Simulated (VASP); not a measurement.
# SiO2 (P4_12_12) in VASP: relaxation of cell and atoms with PBEsol

Aim: the relaxation of cell and atoms of SiO2 with PBEsol.

All numbers are computed with VASP 6.6.1; they aren't measurements. Logs are shortened: lines on timing, memory, paths and dates and some standing lists are left out, and cuts for length are marked.

### 1 The cell of the first run

Symmetry: P4_12_12, No. 92, tetragonal system. Conventional cell: a = 4.982 Å, b = 4.982 Å, c = 6.963 Å, α = 90.00°, β = 90.00°, γ = 90.00°. Within 2.1 Å of Si (site symmetry 2) lie 4 O at 1.60 to 1.61 Å. O (site symmetry 1) has 2 Si at 1.60 to 1.61 Å within 2.1 Å.

### 2 Relaxation of cell and atoms, PBEsol

INCAR

```
ALGO = Normal ; EDIFF = 1E-6
EDIFFG = -0.005 ; ENCUT = 600
GGA = PS ; IBRION = 2
ISIF = 3 ; ISMEAR = 0
LASPH = T ; LCHARG = F
LREAL = F ; LWAVE = F
NELM = 80 ; NSW = 100
PREC = Accurate ; SIGMA = 0.02
```

KPOINTS

```
k-points
0
Gamma
  6 6 4
```

POSCAR

```
SiO2
1.0
    4.9820000000      0.0000000000      0.0000000000
    0.0000000000      4.9820000000      0.0000000000
    0.0000000000      0.0000000000      6.9630000000
Si O
4 8
Direct
    0.2989700000      0.2989700000      0.0000000000
    0.2010300000      0.7989700000      0.2500000000
    0.7010300000      0.7010300000      0.5000000000
    0.7989700000      0.2010300000      0.7500000000
    0.2398900000      0.1034700000      0.1781300000
    0.3965300000      0.7398900000      0.4281300000
    0.7601100000      0.8965300000      0.6781300000
    0.6034700000      0.2601100000      0.9281300000
    0.7398900000      0.3965300000      0.5718700000
    0.8965300000      0.7601100000      0.3218700000
    0.2601100000      0.6034700000      0.0718700000
    0.1034700000      0.2398900000      0.8218700000
```

Potentials or basis: VASP PAW PBE potentials, release 64 (Si, O).

On the command line:

```console
$ cat potpaw_PBE.64/Si/POTCAR potpaw_PBE.64/O/POTCAR > POTCAR
$ mpirun -np 1 vasp_std > vasp.out
```

OUTCAR:

```text
EDIFF = 1E-6
   EDIFFG = -0.005
   ENCUT = 600
   GGA = PS
   IBRION = 2
   ISIF = 3
   ISMEAR = 0
   LASPH = T
   LREAL = F
   NELM = 80
   NSW = 100
   PREC = Accurate

 ion  position               nearest neighbor table
   1  0.299  0.299  0.000-   5 1.60  12 1.60  11 1.61   8 1.61   2 3.08   4 3.08   2 3.08   4 3.08

   2  0.201  0.799  0.250-   6 1.60  11 1.60  10 1.61   5 1.61   1 3.08   3 3.08   1 3.08   3 3.08

   3  0.701  0.701  0.500-   7 1.60  10 1.60   9 1.61   6 1.61   2 3.08   4 3.08   4 3.08   2 3.08

   4  0.799  0.201  0.750-   8 1.60   9 1.60   7 1.61  12 1.61   1 3.08   3 3.08   3 3.08   1 3.08

   5  0.240  0.103  0.178-   1 1.60   2 1.61
   6  0.397  0.740  0.428-   2 1.60   3 1.61
   7  0.760  0.897  0.678-   3 1.60   4 1.61
   8  0.603  0.260  0.928-   4 1.60   1 1.61
   9  0.740  0.397  0.572-   4 1.60   3 1.61
  10  0.897  0.760  0.322-   3 1.60   2 1.61
  11  0.260  0.603  0.072-   2 1.60   1 1.61
  12  0.103  0.240  0.822-   1 1.60   4 1.61

  LATTYP: Found a simple tetragonal cell.
 ALAT       =     4.9820000000
 C/A-ratio  =     1.3976314733

  Lattice vectors:

 A1 = (   4.9820000000,   0.0000000000,   0.0000000000)
 A2 = (   0.0000000000,   4.9820000000,   0.0000000000)
 A3 = (   0.0000000000,   0.0000000000,   6.9630000000)

Analysis of symmetry for initial positions (statically):
=====================================================================
 Subroutine PRICEL returns:
 Original cell was already a primitive cell.

 Routine SETGRP: Setting up the symmetry group for a
 simple tetragonal supercell.

 Subroutine GETGRP returns: Found  8 space group operations
 (whereof  2 operations were pure point group operations)
 out of a pool of 16 trial point group operations.

The static configuration has the point symmetry C_2 .
 The point group associated with its full space group is D_4 .

Analysis of symmetry for dynamics (positions and initial velocities):
=====================================================================
 Subroutine PRICEL returns:
 Original cell was already a primitive cell.

 Routine SETGRP: Setting up the symmetry group for a
 simple tetragonal supercell.

 Subroutine GETGRP returns: Found  8 space group operations
 (whereof  2 operations were pure point group operations)
 out of a pool of 16 trial point group operations.

The dynamic configuration has the point symmetry C_2 .
 The point group associated with its full space group is D_4 .

 Subroutine INISYM returns: Found  8 space group operations
 (whereof  2 operations are pure point group operations),
 and found     1 'primitive' translations

----------------------------------------------------------------------------------------

                                     Primitive cell

  volume of cell :     172.8239

  direct lattice vectors                    reciprocal lattice vectors
     4.982000000  0.000000000  0.000000000     0.200722601  0.000000000  0.000000000
     0.000000000  4.982000000  0.000000000     0.000000000  0.200722601  0.000000000
     0.000000000  0.000000000  6.963000000     0.000000000  0.000000000  0.143616257

  length of vectors
     4.982000000  4.982000000  6.963000000     0.200722601  0.200722601  0.143616257

  position of ions in fractional coordinates (direct lattice)
     0.298970000  0.298970000  0.000000000
     0.201030000  0.798970000  0.250000000
     0.701030000  0.701030000  0.500000000
     0.798970000  0.201030000  0.750000000
     0.239890000  0.103470000  0.178130000
     0.396530000  0.739890000  0.428130000
     0.760110000  0.896530000  0.678130000
     0.603470000  0.260110000  0.928130000
     0.739890000  0.396530000  0.571870000
     0.896530000  0.760110000  0.321870000
     0.260110000  0.603470000  0.071870000
     0.103470000  0.239890000  0.821870000

  ion indices of the primitive-cell ions
   primitive index   ion index
                 1           1
                 2           2
                 3           3
                 4           4
                 5           5
                 6           6
                 7           7
                 8           8
                 9           9
                10          10
                11          11
                12          12

----------------------------------------------------------------------------------------

 KPOINTS: k-points

Automatic generation of k-mesh.
 Grid dimensions read from file:
 generate k-points for:    6    6    4

 Generating k-lattice:

  Cartesian coordinates                     Fractional coordinates (reciprocal lattice)
     0.033453767  0.000000000  0.000000000     0.166666667  0.000000000  0.000000000
     0.000000000  0.033453767  0.000000000     0.000000000  0.166666667  0.000000000
     0.000000000  0.000000000  0.035904064     0.000000000  0.000000000  0.250000000

  Length of vectors
     0.033453767  0.033453767  0.035904064

  Shift w.r.t. Gamma in fractional coordinates (k-lattice)
     0.000000000  0.000000000  0.000000000

 Subroutine IBZKPT returns following result:
 ===========================================

 Found     30 irreducible k-points:

 Following reciprocal coordinates:
            Coordinates               Weight
  0.000000  0.000000  0.000000      1.000000
  0.166667  0.000000  0.000000      4.000000
  0.333333  0.000000  0.000000      4.000000
  0.500000  0.000000  0.000000      2.000000
  0.166667  0.166667  0.000000      4.000000
  0.333333  0.166667  0.000000      8.000000
[... 16 lines left out ...]
  0.333333  0.000000  0.500000      4.000000
  0.500000  0.000000  0.500000      2.000000
 [... further k-points ...]
   k-points           NKPTS =     30   k-points in BZ     NKDIM =     30   number of bands    NBANDS=     39
   number of dos      NEDOS =    301   number of ions     NIONS =     12
   total plane-waves  NPLWV =  89600
   dimension x,y,z NGX =    40 NGY =   40 NGZ =   56
   dimension x,y,z NGXF=    80 NGYF=   80 NGZF=  112
   ions per type =               4   8
   NGX,Y,Z   is equivalent  to a cutoff of  13.35, 13.35, 13.37 a.u.
   NGXF,Y,Z  is equivalent  to a cutoff of  26.70, 26.70, 26.74 a.u.
 SYSTEM =  unknown system
   PREC   = accura    normal or accurate (medium, high low for compatibility)
   ISTART =      0    job   : 0-new  1-cont  2-samecut
   ICHARG =      2    charge: 1-file 2-atom 10-const
   ISPIN  =      1    spin polarized calculation?
   LNONCOLLINEAR =      F non collinear calculations
   LSORBIT =      F    spin-orbit coupling
   LASPH  =      T    aspherical Exc in radial PAW
   ENCUT  =  600.0 eV  44.10 Ry    6.64 a.u.   9.95  9.95 13.91*2*pi/ulx,y,z
   NELM   =     80;   NELMIN=  2; NELMDL= -5     # of ELM steps
   EDIFF  = 0.1E-05   stopping-criterion for ELM
   LREAL  =      F    real-space projection
   EDIFFG = -.5E-02   stopping-criterion for IOM
   NSW    =    100    number of steps for IOM
   IBRION =      2    ionic relax: 0-MD 1-quasi-New 2-CG
   NFREE  =      1    steps in history (QN), initial steepest desc. (CG)
   ISIF   =      3    stress and relaxation
   ISYM   =      2    0-nonsym 1-usesym 2-fastsym
   POTIM  = 0.5000    time-step for ionic-motion
   TEBEG  =    0.0;   TEEND  =   0.0 temperature during run
   PSTRESS=    0.0 pullay stress
   NELECT =      64.0000    total number of electrons
   NUPDOWN=      -1.0000    fix difference up-down
   EMIN   =  10.00;   EMAX   =-10.00  energy-range for DOS
   EFERMI =   0.00;   METHOD = LEGACY
   ISMEAR =     0;   SIGMA  =   0.02  broadening in eV -4-tet -1-fermi 0-gaus
   EFERMI_NEDOS =   21; number of points for ismear=-14 and -15
   IALGO  =     38    algorithm
   IMIX   =      4    mixing-type and parameters
     AMIX     =   0.40;   BMIX     =  1.00
     AMIX_MAG =   1.60;   BMIX_MAG =  1.00
  volume/ion in A,a.u.               =      14.40        97.19
  Fermi-wavevector in a.u.,A,eV,Ry     =   1.175620  2.221599 18.804365  1.382082
  Thomas-Fermi vector in A             =   2.311997
   LORBIT       =      0    0 simple, 1 ext, 2 COOP (PROOUT), +10 PAW based schemes
   GGA     = PS    functional components
   LHFCALC =     F    Hartree Fock is set to
   AEXX    =    0.0000 exact exchange contribution
   IVDW    =     0    specifies the selected vdW correction
   LEPSILON=     F    determine dielectric tensor
   LRPA    =     F    only Hartree local field effects (RPA)
 conjugate gradient relaxation of ions
 non-spin polarized calculation
 Gauss-broadening in eV      SIGMA  =   0.02
  energy-cutoff  :      600.00
  volume of cell :      172.82
 maximum number of plane-waves:      5796
 NGX is ok and might be reduce to    40

--------------------------------------- Ionic step        1  -------------------------------------------

 number of electron      63.9999987 magnetization

 Free energy of the ion-electron system (eV)
  ---------------------------------------------------
  ext. energy  EPLUGINS =         0.00000000
  ---------------------------------------------------
  free energy    TOTEN  =       -98.65489109 eV

  energy without entropy =      -98.65489109  energy(sigma->0) =      -98.65489109

 E-fermi :   0.1442     XC(G=0):  -8.5222

 val. band max:        0.0109495672   @ k =   0.0000   0.0000   0.0000
 cond. band min:       5.7232170418   @ k =   0.0000   0.0000   0.0000
 fundamental gap:      5.7122674746
 Fermi energy:         0.1442196033

 k-point     1 :       0.0000    0.0000    0.0000
  band No.  band energies     occupation
      1     -19.4341      2.00000
      2     -18.5174      2.00000
      3     -18.5174      2.00000
      4     -17.3219      2.00000
      5     -17.2697      2.00000
      6     -17.2668      2.00000
[... 997 lines left out ...]
     38       9.2303      0.00000
     39      10.1814      0.00000

 [... further k-points ...]

------------------------ aborting loop because EDIFF is reached ----------------------------------------

  FORCE on cell =-STRESS in cart. coord.  units (eV):
  Direction    XX          YY          ZZ          XY          YZ          ZX
  --------------------------------------------------------------------------------------
  -------------------------------------------------------------------------------------
  Total        4.3915967      4.3915967      5.0784120      0.0000000      0.0000000     -0.0000000
  in kB       40.7126330     40.7126330     47.0798068      0.0000000      0.0000000     -0.0000000
  external PRESSURE =      42.8350243 kB  Pullay stress =       0.0000000 kB
[... 119 lines left out ...]
  FREE ENERGIE OF THE ION-ELECTRON SYSTEM (eV)
  ---------------------------------------------------
  free  energy   TOTEN  =       -98.7121963223 eV

  energy  without entropy=      -98.7121963223  energy(sigma->0) =      -98.71219632

[... ionic steps 4 to 15 ...]

--------------------------------------- Ionic step       16  -------------------------------------------

 number of electron      63.9999999 magnetization

------------------------ aborting loop because EDIFF is reached ----------------------------------------

  FORCE on cell =-STRESS in cart. coord.  units (eV):
  Direction    XX          YY          ZZ          XY          YZ          ZX
  --------------------------------------------------------------------------------------
  -------------------------------------------------------------------------------------
  Total        0.0210064      0.0210064     -0.0280440      0.0000000      0.0000000     -0.0000000
  in kB        0.1904018      0.1904018     -0.2541913      0.0000000      0.0000000     -0.0000000
  external PRESSURE =       0.0422041 kB  Pullay stress =       0.0000000 kB
[... 77 lines left out ...]
  energy  without entropy=      -98.7140635916  energy(sigma->0) =      -98.71406359

--------------------------------------- Ionic step       18  -------------------------------------------

 number of electron      63.9999999 magnetization

 Free energy of the ion-electron system (eV)
  ---------------------------------------------------
  ext. energy  EPLUGINS =         0.00000000
  ---------------------------------------------------
  free energy    TOTEN  =       -98.71406767 eV

  energy without entropy =      -98.71406767  energy(sigma->0) =      -98.71406767

 E-fermi :  -0.0381     XC(G=0):  -8.4346

 val. band max:       -0.1323735556   @ k =   0.0000   0.0000   0.0000
 cond. band min:       5.4340058633   @ k =   0.0000   0.0000   0.0000
 fundamental gap:      5.5663794189
 Fermi energy:        -0.0380777839

 k-point     1 :       0.0000    0.0000    0.0000
  band No.  band energies     occupation
      1     -19.4525      2.00000
      2     -18.5600      2.00000
      3     -18.5600      2.00000
      4     -17.4005      2.00000
      5     -17.3613      2.00000
      6     -17.3566      2.00000
[... 997 lines left out ...]
     38       9.0218      0.00000
     39       9.8223      0.00000

 [... further k-points ...]

------------------------ aborting loop because EDIFF is reached ----------------------------------------

  FORCE on cell =-STRESS in cart. coord.  units (eV):
  Direction    XX          YY          ZZ          XY          YZ          ZX
  --------------------------------------------------------------------------------------
  -------------------------------------------------------------------------------------
  Total       -0.0079037     -0.0079037     -0.0025028      0.0000000      0.0000000      0.0000000
  in kB       -0.0716376     -0.0716376     -0.0226851      0.0000000      0.0000000      0.0000000
  external PRESSURE =      -0.0553201 kB  Pullay stress =       0.0000000 kB
[... 27 lines left out ...]
  FREE ENERGIE OF THE ION-ELECTRON SYSTEM (eV)
  ---------------------------------------------------
  free  energy   TOTEN  =       -98.7140676747 eV

  energy  without entropy=      -98.7140676747  energy(sigma->0) =      -98.71406767

 reached required accuracy - stopping structural energy minimisation
```

Run time: 22 min. Hardware: 1 thread of AMD EPYC 7R13 (Zen 3), shared host; peak memory 0.37 GiB.

Results:

```yaml
Free_energy: -98.7141 eV
Relaxed_volume: 14.73 Å³/atom
Relaxed_cell: a = 5.025 Å, b = 5.025 Å, c = 7.000 Å, α = 90.00°, β = 90.00°, γ = 90.00°
Space_group_after_relaxing_to_0.1_Å: P4_12_12 (No. 92)
Energy_gained_by_relaxing: 4.9 meV/atom
Ionic_steps: 18
Pressure_after_relaxing: 0.0 GPa
Largest_force_after_relaxing: 0.004 eV/Å
Band_gap_on_the_k_mesh: 5.57 eV
```

Forces on the atoms (eV/Å):
```
Si   0.001  0.001  0.000
Si  -0.001  0.001  0.000
Si  -0.001 -0.001  0.000
Si   0.001 -0.001  0.000
O    0.001 -0.003  0.002
O    0.003  0.001  0.002
O   -0.001  0.003  0.002
O   -0.003 -0.001  0.002
O    0.001  0.003 -0.002
O    0.003 -0.001 -0.002
O   -0.001 -0.003 -0.002
O   -0.003  0.001 -0.002
```

Step by step:
```csv
step,energy change (eV),largest force (eV/Å),pressure (GPa),volume (Å³)
1,0.0000,0.3186,4.28,172.82
2,0.0795,0.6074,-5.49,182.63
3,-0.0573,0.1328,0.17,176.57
4,-0.0573,0.1275,0.24,176.50
5,-0.0496,0.3473,-0.48,177.25
6,-0.0588,0.0153,0.04,176.71
7,-0.0588,0.0177,0.03,176.72
8,-0.0589,0.0127,-0.05,176.80
9,-0.0590,0.0102,-0.13,176.89
10,-0.0591,0.0060,-0.07,176.84
11,-0.0591,0.0076,0.02,176.76
12,-0.0591,0.0075,0.02,176.76
13,-0.0591,0.0067,0.00,176.77
14,-0.0591,0.0069,0.01,176.76
15,-0.0592,0.0057,0.01,176.76
16,-0.0592,0.0110,0.00,176.76
17,-0.0592,0.0065,0.00,176.76
18,-0.0592,0.0037,-0.01,176.77
```

Final structure:
```
CELL_PARAMETERS angstrom
5.02519 0.00000 0.00000
0.00000 5.02519 0.00000
0.00000 0.00000 6.99998
ATOMIC_POSITIONS crystal
Si 0.29919 0.29919 0.00000
Si 0.20081 0.79919 0.25000
Si 0.70081 0.70081 0.50000
Si 0.79919 0.20081 0.75000
O 0.23923 0.10360 0.17894
O 0.39640 0.73923 0.42894
O 0.76077 0.89640 0.67894
O 0.60360 0.26077 0.92894
O 0.73923 0.39640 0.57106
O 0.89640 0.76077 0.32106
O 0.26077 0.60360 0.07106
O 0.10360 0.23923 0.82106
```

Caveat: the PAW data sets were made with another functional, which shifts forces and pressure a little.
